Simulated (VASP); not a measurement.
Al3In5As3P5 (an interface model), 16 atoms in the cell. The cell holds layers of an interface, 16 atoms: a = 4.156 Å, b = 4.156 Å, c = 22.848 Å, α = 90.00°, β = 90.00°, γ = 90.00°. 

| Property | Result |
| --- | --- |
| Program | VASP 6.6.1 |
| Task | single point |
| Functional | r2SCAN |
| Potentials or basis | VASP PAW PBE potentials, release 64 (In_d, Al, P, As) |
| Cutoff | 440 eV |
| k mesh | 4 × 4 × 1 |
| Occupations | fermi-dirac, width 0.05 eV |
| Spin | no spin polarisation |
| Dipole correction | no |
| Further INCAR settings | ALGO = Normal; EDIFF = 1e-06; NBANDS = 71 |

Potentials or basis: VASP PAW PBE potentials, release 64 (In_d, Al, P, As).

Command:

```bash
$ cat potpaw_PBE.64/In_d/POTCAR potpaw_PBE.64/Al/POTCAR potpaw_PBE.64/P/POTCAR potpaw_PBE.64/As/POTCAR > POTCAR
$ cp INCAR.step1 INCAR
$ mpirun -np 1 vasp_std > vasp.out
$ cp INCAR.step2 INCAR
$ mpirun -np 1 vasp_std > vasp.out
```

Hardware: 1 thread of Oxide Virtual Turin-like Processor (shared host).

Problem. Estimate the wall time of this run.

Solution. Run time: 29 min on 1 thread of Oxide Virtual Turin-like Processor, on a shared host, peak memory 0.46 GiB. Counts: k points 9.
